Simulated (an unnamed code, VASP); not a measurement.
MnAs: VASP beside the unnamed code

The input INCAR:

```
PREC = Accurate ; ENCUT = 600
EDIFF = 1E-6 ; ISMEAR = -1
SIGMA = 0.08 ; LREAL = F
LASPH = T ; NELM = 150
ALGO = Normal ; ISIF = 3
LWAVE = F ; LCHARG = F
ISPIN = 2 ; MAGMOM = 4 0
LORBIT = 11 ; LMAXMIX = 4
GGA = PE ; IBRION = 2
NSW = 100 ; EDIFFG = -0.005
```

Contents of KPOINTS:

```
Automatic mesh
0
Gamma
  12 12 12
```

File POSCAR:

```
MnAs
1.0
    0.0000000000      2.4457505358      2.4457505358
    2.4457505358      0.0000000000      2.4457505358
    2.4457505358      2.4457505358      0.0000000000
Mn As
1 1
Direct
    0.0000000000      0.0000000000      0.0000000000
    0.5000000000      0.5000000000      0.5000000000
```

Input for the unnamed code:

```yaml
crystal:
  lattice:
    - [0.0, 2.4457505358, 2.4457505358]
    - [2.4457505358, 0.0, 2.4457505358]
    - [2.4457505358, 2.4457505358, 0.0]
  atoms:
    - { symbol: Mn, position: [0.0, 0.0, 0.0], spin: 4.0 }
    - { symbol: As, position: [0.5, 0.5, 0.5] }
magnetization:
  spin_polarized: true
kpoints:
  mp_grid: { grid: [12, 12, 12] }
scf:
  occupations: { method: fermi_dirac, width: 0.08 }
hamiltonian:
  xc: pbe
  pseudopotentials: { kind: paw }
output:
  forces: true
  stress: true
relax:
  f_tol: 0.005
  max_steps: 80
  cell: {}
```

Alike in both runs: task relaxation of cell and atoms; functional PBE; k mesh 12 × 12 × 12; occupations fermi-dirac, width 0.08 eV; collinear spin.

|  | VASP | unnamed code |
| --- | --- | --- |
| version | VASP 6.6.1 | unnamed code |
| potentials or method | VASP PAW PBE potentials, release 64 (Mn_pv, As) | PAW with the unnamed code's default frozen-core files, scalar-relativistic |
| plane-wave cutoff (eV) | 600 | 420 |
| valence electrons in the cell | 18 | 30 |

```csv
,VASP,unnamed code,unnamed code less VASP
net moment per atom (μB),1.84,1.84,0.000
size of the moment on the site where the two differ most (μB),3.63,3.58,-0.056
relaxed volume (Å³/atom),17.27,17.23,-0.038
relaxed cell length with the largest relative difference (Å),3.656,3.653,-0.0027
```

Site moments also hang on the region over which each program counts them. VASP's potentials hold 18 valence electrons a cell and the unnamed code's 30, so a difference there can come from the potentials and not from the codes.

Noted on VASP's run: the volume moved by over 15 %.

Time and hardware:

- unnamed code: 32 s of wall time on 1 thread (processor not recorded), started by `dft run input.yaml --threads 1 --pin off --max-ram 3072MiB --backend cpu --events-out ev --progress --plain --runs-dir out`.

Each time is that of a single run on a shared host, so it is rough. The unnamed code's time covers its whole relaxation, of 8 steps. The unnamed code was a development build. These times show the scale of the cost.
